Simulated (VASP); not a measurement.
# LaBe2 (P3m1) in VASP: notebook

LaBe2 is run at these levels: PBE; tasks: single point, relaxation of cell and atoms.

Program: VASP 6.6.1. These are calculated values, not measurements. Logs are shortened: lines on timing, memory, paths and dates and some standing lists are left out, and cuts for length are marked.

### 1 The cell of the first run

Symmetry: P3m1, No. 156, trigonal system. Conventional cell: a = 4.090 Å, b = 4.090 Å, c = 7.909 Å, α = 90.00°, β = 90.00°, γ = 120.00°. La (site symmetry 3m) has 7 Be at 2.92 to 3.03 Å and 3 La at 3.82 Å within 3.9 Å. La (site symmetry 3m) has 6 Be at 2.92 to 3.09 Å and 3 La at 3.82 Å within 3.9 Å. Be (site symmetry m) has 6 Be at 2.04 to 2.16 Å within 2.7 Å. Be (site symmetry 3m) has 6 Be at 2.16 Å and 4 La at 2.92 to 3.09 Å within 3.1 Å.

### 2 Single point, PBE (19.10 Å³/atom)

Contents of INCAR:

```
SYSTEM = LaBe2
  ALGO = Fast
  EDIFF = 1E-7
  ENCUT = 520
  GGA = PE
  ISIF = 2
  ISMEAR = 0
  LASPH = .TRUE.
  LCHARG = .TRUE.
  LELF = .TRUE.
  LREAL = .FALSE.
  LVHAR = .TRUE.
  LWAVE = .FALSE.
  NBANDS = 24
  NELM = 100
  PREC = Accurate
  SIGMA = 0.01
```

Contents of KPOINTS:

```
k-points
0
G
  12 12 6
  0 0 0
```

Contents of POSCAR:

```
LaBe2
1.0
    4.0904110352      0.0000000000      0.0000000000
   -2.0452055176      3.5423998684      0.0000000000
    0.0000000000      0.0000000000      7.9094644738
La Be
2 4
Direct
    0.0000000000      0.0000000000      0.7363588632
    0.3333333333      0.6666666667      0.1164846330
    0.5005627706      0.4994372294      0.4542802430
    0.5005627706      0.0011255412      0.4542802430
    0.9988744588      0.4994372294      0.4542802430
    0.0000000000      0.0000000000      0.3677353249
```

Potentials or basis: VASP PAW PBE potentials, release 64 (La, Be).

On the command line:

```
cat potpaw_PBE.64/La/POTCAR potpaw_PBE.64/Be/POTCAR > POTCAR
mpirun -np 1 vasp_std > vasp.out
```

OUTCAR:

```text
SYSTEM = LaBe2
   EDIFF = 1E-7
   ENCUT = 520
   GGA = PE
   ISIF = 2
   ISMEAR = 0
   LASPH = .TRUE.
   LREAL = .FALSE.
   NELM = 100
   PREC = Accurate

 ion  position               nearest neighbor table
   1  0.000  0.000  0.736-   6 2.92   3 3.03   5 3.03   5 3.03   3 3.03   4 3.03   4 3.03
   2  0.333  0.667  0.116-   4 2.92   5 2.92   3 2.92
   3  0.501  0.499  0.454-   4 2.04   5 2.04   4 2.05   5 2.05   6 2.16   6 2.16   2 2.92   1 3.03
                             1 3.03
   4  0.501  0.001  0.454-   3 2.04   5 2.04   3 2.05   5 2.05   6 2.16   6 2.16   2 2.92   1 3.03
                             1 3.03
   5  0.999  0.499  0.454-   4 2.04   3 2.04   4 2.05   3 2.05   6 2.16   6 2.16   2 2.92   1 3.03
                             1 3.03
   6  0.000  0.000  0.368-   5 2.16   3 2.16   3 2.16   5 2.16   4 2.16   4 2.16   1 2.92

  LATTYP: Found a hexagonal cell.
 ALAT       =     4.0904110352
 C/A-ratio  =     1.9336600664

  Lattice vectors:

 A1 = (   4.0904110352,   0.0000000000,   0.0000000000)
 A2 = (  -2.0452055176,   3.5423998684,   0.0000000000)
 A3 = (   0.0000000000,   0.0000000000,   7.9094644738)

Analysis of symmetry for initial positions (statically):
=====================================================================
 Subroutine PRICEL returns:
 Original cell was already a primitive cell.

 Routine SETGRP: Setting up the symmetry group for a
 hexagonal supercell.

 Subroutine GETGRP returns: Found  6 space group operations
 (whereof  6 operations were pure point group operations)
 out of a pool of 24 trial point group operations.

The static configuration has the point symmetry C_3v.

Analysis of symmetry for dynamics (positions and initial velocities):
=====================================================================
 Subroutine PRICEL returns:
 Original cell was already a primitive cell.

 Routine SETGRP: Setting up the symmetry group for a
 hexagonal supercell.

 Subroutine GETGRP returns: Found  6 space group operations
 (whereof  6 operations were pure point group operations)
 out of a pool of 24 trial point group operations.

The dynamic configuration has the point symmetry C_3v.

 Subroutine INISYM returns: Found  6 space group operations
 (whereof  6 operations are pure point group operations),
 and found     1 'primitive' translations

----------------------------------------------------------------------------------------

                                     Primitive cell

  volume of cell :     114.6071

  direct lattice vectors                    reciprocal lattice vectors
     4.090411035  0.000000000  0.000000000     0.244474208  0.141147250  0.000000000
    -2.045205518  3.542399868  0.000000000     0.000000000  0.282294500  0.000000000
     0.000000000  0.000000000  7.909464474     0.000000000  0.000000000  0.126430810

  length of vectors
     4.090411035  4.090411035  7.909464474     0.282294500  0.282294500  0.126430810

  position of ions in fractional coordinates (direct lattice)
     0.000000000  0.000000000  0.736358863
     0.333333333  0.666666667  0.116484633
     0.500562771  0.499437229  0.454280243
     0.500562771  0.001125541  0.454280243
     0.998874459  0.499437229  0.454280243
     0.000000000  0.000000000  0.367735325

  ion indices of the primitive-cell ions
   primitive index   ion index
                 1           1
                 2           2
                 3           3
                 4           4
                 5           5
                 6           6

----------------------------------------------------------------------------------------

 KPOINTS: k-points

Automatic generation of k-mesh.
 Grid dimensions read from file:
 generate k-points for:   12   12    6

 Generating k-lattice:

  Cartesian coordinates                     Fractional coordinates (reciprocal lattice)
     0.020372851  0.011762271  0.000000000     0.083333333 -0.000000000  0.000000000
     0.000000000  0.023524542  0.000000000     0.000000000  0.083333333  0.000000000
     0.000000000  0.000000000  0.021071802     0.000000000  0.000000000  0.166666667

  Length of vectors
     0.023524542  0.023524542  0.021071802

  Shift w.r.t. Gamma in fractional coordinates (k-lattice)
     0.000000000  0.000000000  0.000000000

 Subroutine IBZKPT returns following result:
 ===========================================

 Found    100 irreducible k-points:

 Following reciprocal coordinates:
            Coordinates               Weight
  0.000000  0.000000  0.000000      1.000000
  0.083333 -0.000000  0.000000      6.000000
  0.166667  0.000000  0.000000      6.000000
  0.250000  0.000000  0.000000      6.000000
  0.333333  0.000000  0.000000      6.000000
  0.416667  0.000000  0.000000      6.000000
[... 16 lines left out ...]
  0.166667  0.000000  0.166667      6.000000
  0.000000  0.166667  0.166667      6.000000
 [... further k-points ...]
   k-points           NKPTS =    100   k-points in BZ     NKDIM =    100   number of bands    NBANDS=     24
   number of dos      NEDOS =    301   number of ions     NIONS =      6
   total plane-waves  NPLWV =  54000
   dimension x,y,z NGX =    30 NGY =   30 NGZ =   60
   dimension x,y,z NGXF=    60 NGYF=   60 NGZF=  120
   ions per type =               2   4
   NGX,Y,Z   is equivalent  to a cutoff of  12.19, 12.19, 12.61 a.u.
   NGXF,Y,Z  is equivalent  to a cutoff of  24.39, 24.39, 25.22 a.u.
 SYSTEM =  LaBe2
   PREC   = accura    normal or accurate (medium, high low for compatibility)
   ISTART =      0    job   : 0-new  1-cont  2-samecut
   ICHARG =      2    charge: 1-file 2-atom 10-const
   ISPIN  =      1    spin polarized calculation?
   LNONCOLLINEAR =      F non collinear calculations
   LSORBIT =      F    spin-orbit coupling
   LASPH  =      T    aspherical Exc in radial PAW
   ENCUT  =  520.0 eV  38.22 Ry    6.18 a.u.   7.61  7.61 14.71*2*pi/ulx,y,z
   NELM   =    100;   NELMIN=  2; NELMDL= -5     # of ELM steps
   EDIFF  = 0.1E-06   stopping-criterion for ELM
   LREAL  =      F    real-space projection
   EDIFFG = 0.1E-05   stopping-criterion for IOM
   NSW    =      0    number of steps for IOM
   IBRION =     -1    ionic relax: 0-MD 1-quasi-New 2-CG
   NFREE  =      0    steps in history (QN), initial steepest desc. (CG)
   ISIF   =      2    stress and relaxation
   ISYM   =      2    0-nonsym 1-usesym 2-fastsym
   POTIM  = 0.5000    time-step for ionic-motion
   TEBEG  =    0.0;   TEEND  =   0.0 temperature during run
   PSTRESS=    0.0 pullay stress
   NELECT =      30.0000    total number of electrons
   NUPDOWN=      -1.0000    fix difference up-down
   EMIN   =  10.00;   EMAX   =-10.00  energy-range for DOS
   EFERMI =   0.00;   METHOD = LEGACY
   ISMEAR =     0;   SIGMA  =   0.01  broadening in eV -4-tet -1-fermi 0-gaus
   EFERMI_NEDOS =   21; number of points for ismear=-14 and -15
   IALGO  =     68    algorithm
   IMIX   =      4    mixing-type and parameters
     AMIX     =   0.40;   BMIX     =  1.00
     AMIX_MAG =   1.60;   BMIX_MAG =  1.00
  volume/ion in A,a.u.               =      19.10       128.90
  Fermi-wavevector in a.u.,A,eV,Ry     =   1.047236  1.978990 14.921564  1.096704
  Thomas-Fermi vector in A             =   2.182108
   LORBIT       =      0    0 simple, 1 ext, 2 COOP (PROOUT), +10 PAW based schemes
   GGA     = PE    functional components
   LHFCALC =     F    Hartree Fock is set to
   AEXX    =    0.0000 exact exchange contribution
   IVDW    =     0    specifies the selected vdW correction
   LEPSILON=     F    determine dielectric tensor
   LRPA    =     F    only Hartree local field effects (RPA)
 non-spin polarized calculation
 RMM-DIIS sequential band-by-band and
 Gauss-broadening in eV      SIGMA  =   0.01
  energy-cutoff  :      520.00
  volume of cell :      114.61
 maximum number of plane-waves:      3126
   NGX = 15   NGY = 15   NGZ = 29

 number of electron      29.9999999 magnetization

 Free energy of the ion-electron system (eV)
  ---------------------------------------------------
  ext. energy  EPLUGINS =         0.00000000
  ---------------------------------------------------
  free energy    TOTEN  =       -24.39060972 eV

  energy without entropy =      -24.39046324  energy(sigma->0) =      -24.39053648

 E-fermi :   6.4767     XC(G=0):  -9.5266

 val. band max:        6.4721251134   @ k =   0.1667   0.0000   0.5000
 cond. band min:       6.4798338424   @ k =   0.2500   0.2500   0.1667
 fundamental gap:      0.0077087290
 Fermi energy:         6.4766953391

 k-point     1 :       0.0000    0.0000    0.0000
  band No.  band energies     occupation
      1     -26.3078      2.00000
      2     -26.2236      2.00000
      3     -10.3968      2.00000
      4      -9.8229      2.00000
      5      -9.8008      2.00000
      6      -9.8008      2.00000
[... 16 lines left out ...]
     23       8.1832      0.00000
     24       8.4016      0.00000

 k-point     2 :       0.0833   -0.0000    0.0000
  band No.  band energies     occupation
      1     -26.3037      2.00000
      2     -26.2216      2.00000
      3     -10.3846      2.00000
      4      -9.8794      2.00000
      5      -9.8114      2.00000
      6      -9.7842      2.00000
[... 16 lines left out ...]
     23       8.2132      0.00000
     24       8.3506      0.00000

 k-point     3 :       0.1667    0.0000    0.0000
  band No.  band energies     occupation
      1     -26.2921      2.00000
      2     -26.2166      2.00000
      3     -10.3516      2.00000
      4      -9.9850      2.00000
      5      -9.8397      2.00000
      6      -9.8224      2.00000
[... 16 lines left out ...]
     23       8.2897      0.00000
     24       8.4306      0.00000
[... 514 lines left out ...]
 k-point    23 :       0.1667    0.0000    0.1667
  band No.  band energies     occupation
      1     -26.2920      2.00000
      2     -26.2167      2.00000
      3     -10.3426      2.00000
      4      -9.9885      2.00000
      5      -9.8388      2.00000
      6      -9.8284      2.00000
[... 16 lines left out ...]
     23       8.2403      0.00000
     24       8.3776      0.00000

 k-point    24 :       0.0000    0.1667    0.1667
  band No.  band energies     occupation
      1     -26.2920      2.00000
      2     -26.2167      2.00000
      3     -10.3427      2.00000
      4      -9.9906      2.00000
      5      -9.8391      2.00000
      6      -9.8212      2.00000
[... 16 lines left out ...]
     23       8.3037      0.00000
     24       8.4665      0.00000

 [... further k-points ...]

------------------------ aborting loop because EDIFF is reached ----------------------------------------

  FORCE on cell =-STRESS in cart. coord.  units (eV):
  Direction    XX          YY          ZZ          XY          YZ          ZX
  --------------------------------------------------------------------------------------
  -------------------------------------------------------------------------------------
  Total        1.7161268      1.7161268      1.7208807      0.0000000      0.0000000      0.0000000
  in kB       23.9909992     23.9909992     24.0574584      0.0000000      0.0000000      0.0000000
  external PRESSURE =      24.0131523 kB  Pullay stress =       0.0000000 kB

 VOLUME and BASIS-vectors are now :
 -----------------------------------------------------------------------------
  energy-cutoff  :      520.00
  volume of cell :      114.61
      direct lattice vectors                 reciprocal lattice vectors
     4.090411035  0.000000000  0.000000000     0.244474208  0.141147250  0.000000000
    -2.045205518  3.542399868  0.000000000     0.000000000  0.282294500  0.000000000
     0.000000000  0.000000000  7.909464474     0.000000000  0.000000000  0.126430810

 POSITION                                       TOTAL-FORCE (eV/Angst)
 -----------------------------------------------------------------------------------
      0.00000      0.00000      5.82420        -0.000000      0.000000     -0.009441
     -0.00000      2.36160      0.92133        -0.000000      0.000000      0.006373
      1.02606      1.76921      3.59311        -0.002529      0.001460      0.004098
      2.04521      0.00399      3.59311        -0.000000     -0.002921      0.004098
      3.06436      1.76921      3.59311         0.002529      0.001460      0.004098
      0.00000      0.00000      2.90859        -0.000000      0.000000     -0.009226
 -----------------------------------------------------------------------------------
    total drift:                                0.000000     -0.000000     -0.002295

  FREE ENERGIE OF THE ION-ELECTRON SYSTEM (eV)
  ---------------------------------------------------
  free  energy   TOTEN  =       -24.3906097181 eV

  energy  without entropy=      -24.3904632373  energy(sigma->0) =      -24.39053648
```

It took 16 min on 1 thread of Intel Xeon 6975P-C (Granite Rapids), shared host; peak memory 0.44 GiB.

Results:

```yaml
Free_energy: -24.3906 eV
Pressure: 2.4 GPa
Largest_force: 0.009 eV/Å
Band_gap_on_the_k_mesh: zero (bands 15 and 16 overlap by 0.21 eV)
```

Forces in eV/Å, atoms in the order of the input:
```
La   0.000  0.000 -0.009
La   0.000  0.000  0.006
Be  -0.003  0.001  0.004
Be   0.000 -0.003  0.004
Be   0.003  0.001  0.004
Be   0.000  0.000 -0.009
```

Caveat: spin-orbit coupling is left out, which moves the levels of the heavy elements.

### 3 Relaxation of cell and atoms, PBE

This run uses another cell than the first one, of 20.30 Å³/atom.

Contents of INCAR:

```
PREC = Accurate
ENCUT = 600
EDIFF = 1E-6
ISMEAR = 0
SIGMA = 0.01
LREAL = F
LASPH = T
NELM = 80
ALGO = Fast
ISIF = 3
LWAVE = F
LCHARG = F
GGA = PE
IBRION = 2
NSW = 100
EDIFFG = -0.01
```

Contents of KPOINTS:

```
Automatic mesh
0
Gamma
  12 12 6
```

Contents of POSCAR:

```
LaBe2
1.0
    4.1313858827      0.0000000000      0.0000000000
   -2.0656929413      3.5778851272      0.0000000000
    0.0000000000      0.0000000000      8.2385953526
La Be
2 4
Direct
    0.0000000000      0.0000000000      0.7296146692
    0.3333333333      0.6666666667      0.1220746361
    0.5006898880      0.4993101120      0.4548020296
    0.5006898880      0.0013797760      0.4548020296
    0.9986202240      0.4993101120      0.4548020296
    0.0000000000      0.0000000000      0.3673241559
```

Potentials or basis: VASP PAW PBE potentials, release 64 (La, Be).

On the command line:

```
cat potpaw_PBE.64/La/POTCAR potpaw_PBE.64/Be/POTCAR > POTCAR
mpirun -np 1 vasp_std > vasp.out
```

Wall time 67 min (1 thread of Intel Xeon 8259CL, shared host); peak memory 0.55 GiB.

The run converged. Its results:

- Free energy: -24.4473 eV
- Relaxed volume: 20.32 Å³/atom
- Relaxed cell: a = 4.133 Å, b = 4.133 Å, c = 8.239 Å, α = 90.00°, β = 90.00°, γ = 120.00°
- Space group after relaxing (to 0.1 Å): P3m1 (No. 156)
- Energy gained by relaxing: 0.8 meV/atom
- Ionic steps: 13
- Pressure after relaxing: 0.0 GPa
- Largest force after relaxing: 0.007 eV/Å
- Band gap on the k mesh: zero (bands 15 and 16 overlap by 0.08 eV)

Forces on the atoms (eV/Å):
```
La   0.000  0.000 -0.003
La   0.000  0.000  0.000
Be   0.001  0.000  0.003
Be   0.000  0.001  0.003
Be  -0.001  0.000  0.003
Be   0.000  0.000 -0.007
```

The path:
| step | energy change (eV) | largest force (eV/Å) | pressure (GPa) | volume (Å³) |
| --- | --- | --- | --- | --- |
| 1 | 0.0000 | 0.1537 | -0.13 | 121.78 |
| 2 | -0.0032 | 0.0750 | 0.04 | 121.49 |
| 3 | -0.0033 | 0.0659 | 0.07 | 121.44 |
| 4 | -0.0039 | 0.0481 | 0.05 | 121.57 |
| 5 | -0.0043 | 0.0327 | 0.02 | 121.72 |
| 6 | -0.0044 | 0.0467 | 0.01 | 121.79 |
| 7 | -0.0048 | 0.0140 | 0.00 | 121.93 |
| 8 | -0.0048 | 0.0167 | -0.01 | 121.96 |
| 9 | -0.0048 | 0.0164 | 0.00 | 121.97 |
| 10 | -0.0048 | 0.0202 | -0.02 | 121.96 |
| 11 | -0.0048 | 0.0202 | -0.01 | 121.96 |
| 12 | -0.0048 | 0.0101 | 0.02 | 121.93 |
| 13 | -0.0048 | 0.0066 | 0.05 | 121.90 |

Final structure:
```
La Be
1.0
     4.13342    0.00000    0.00000
    -2.06671    3.57965    0.00000
     0.00000    0.00000    8.23850
La Be
2 4
Cartesian
  0.0000 0.0000 5.9982
  0.0000 2.3864 1.0254
  1.0360 1.7883 3.7365
  2.0667 0.0031 3.7365
  3.0974 1.7883 3.7365
  0.0000 0.0000 3.0505
```

Levels at points of the mesh, in eV from the Fermi level:
```csv
k point,band 12,band 13,band 14,band 15,band 16,band 17,band 18,band 19
"(0.00, 0.00, 0.00)",-1.66,-1.44,-1.44,-0.15,0.81,1.11,1.11,1.41
"(0.50, 0.00, 0.00)",-1.77,-1.60,-1.24,-0.25,0.34,0.73,1.07,1.60
"(0.00, 0.00, 0.50)",-1.44,-1.44,-1.18,-0.05,0.83,1.08,1.08,1.47
"(0.50, 0.00, 0.50)",-1.70,-1.30,-1.09,-0.88,0.24,0.66,1.20,1.46
```

Caveat: spin-orbit coupling is left out, which moves the levels of the heavy elements.

(Part 1 of 2 ends here.)
